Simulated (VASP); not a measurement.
Here is a VASP 6.6.1 calculation.

Contents of INCAR:

```
SYSTEM = F
PREC     = Accurate       ! precision mode
ENCUT    = 600            ! plane-wave cutoff, eV
EDIFF    = 1E-6           ! SCF threshold, eV
ISMEAR   = -1             ! smearing method
SIGMA    = 0.08           ! smearing width, eV
LREAL    = .False.        ! projectors in reciprocal space
LASPH    = .True.         ! aspherical terms in the spheres
NELM     = 120            ! most SCF steps
ALGO     = Normal         ! electronic algorithm
ISIF     = 2              ! what is computed and relaxed
LWAVE    = .False.        ! write WAVECAR
LCHARG   = .False.        ! write CHGCAR
GGA      = PE             ! functional
NBANDS   = 10             ! bands
GGA_COMPAT= .False.
```

The input KPOINTS:

```
regular mesh
0
Gamma
  19 19 19
  0 0 0
```

POSCAR

```
F
1.0
   -1.3117387618      1.3117387618      1.3117387618
    1.3117387618     -1.3117387618      1.3117387618
    1.3117387618      1.3117387618     -1.3117387618
F
1
Direct
    0.0000000000      0.0000000000      0.0000000000
```

Potentials or basis: VASP PAW PBE potentials, release 64 (F).

Run with:

```console
$ cat potpaw_PBE.64/F/POTCAR > POTCAR
$ mpirun -np 1 vasp_std > vasp.out
```

**Question.** Predict the band gap on the k mesh.

**Answer.** Zero (an odd number of electrons rules out a gap without spin polarisation).

**Question.** Predict the pressure.

**Answer.** 7.6 GPa.

Caveat: the cell stands under pressure; the nearest neighbours stand farther apart than a usual bond; an odd number of electrons without spin polarisation forces a metal; a magnetic or distorted state may lie lower.

The PBE single point behind this took 23 s on one MPI rank of Intel Xeon 8481C. The host was shared with other jobs.
